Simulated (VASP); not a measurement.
Wanted: the native input for a VASP 6.6.1 run.

```
Task                   : single point
Functional             : r2SCAN
Potentials or basis    : VASP PAW PBE potentials, release 64 (Y_sv)
Cutoff                 : 520 eV
k mesh                 : 9 × 9 × 14
Occupations            : gaussian, width 0.1 eV
Spin                   : no spin polarisation
Dipole correction      : no
Further INCAR settings : ALGO = Normal; EDIFF = 1e-06; NBANDS = 24
```

The system is Y.

```
Y
1.0
     5.66917    0.00000    0.00000
    -2.83459    4.90965    0.00000
     0.00000    0.00000    3.56400
Y
3
Direct
  0.00000 0.00000 0.00000
  0.33333 0.66667 0.50000
  0.66667 0.33333 0.50000
```

This isn't the form of Y at room conditions, which is hcp.

One way to write it, as run:

POSCAR

```
Y
1.0
    5.6691706632      0.0000000000      0.0000000000
   -2.8345853316      4.9096458127      0.0000000000
    0.0000000000      0.0000000000      3.5640005818
Y
3
Direct
    0.0000000000      0.0000000000      0.0000000000
    0.3333333333      0.6666666667      0.5000000000
    0.6666666667      0.3333333333      0.5000000000
```

INCAR.step1

```
PREC = Accurate
ENCUT = 520
ISMEAR = 0
SIGMA = 0.1
LREAL = False
LASPH = True
NELM = 60
NBANDS = 24
GGA = PE
ALGO = Normal
EDIFF = 1E-4
LWAVE = True
LCHARG = False
```

INCAR.step2

```
PREC = Accurate
ENCUT = 520
EDIFF = 1E-6
ISMEAR = 0
SIGMA = 0.1
LREAL = False
LASPH = True
NELM = 60
ALGO = Normal
ISIF = 2
LWAVE = False
LCHARG = False
METAGGA = R2SCAN
LMIXTAU = True
NBANDS = 24
ISTART = 1
```

KPOINTS

```
regular mesh
0
Gamma
  9 9 14
```

Potentials or basis: VASP PAW PBE potentials, release 64 (Y_sv).

Launch:

```bash
$ cat potpaw_PBE.64/Y_sv/POTCAR > POTCAR
$ cp INCAR.step1 INCAR
$ mpirun -np 1 vasp_std > vasp.out
$ cp INCAR.step2 INCAR
$ mpirun -np 1 vasp_std > vasp.out
```

Results of the run:

```
Pressure               : 0.1 GPa
Band gap on the k mesh : zero (an odd number of electrons rules out a gap without spin polarisation)
```

Caveat: the PAW data sets were made with another functional, which shifts forces and pressure a little.

Run time: 9.4 min on 1 thread of Intel(R) Xeon(R) Platinum 8375C CPU @ 2.90GHz (Ice Lake), with other jobs on the host, peak memory 0.36 GiB.
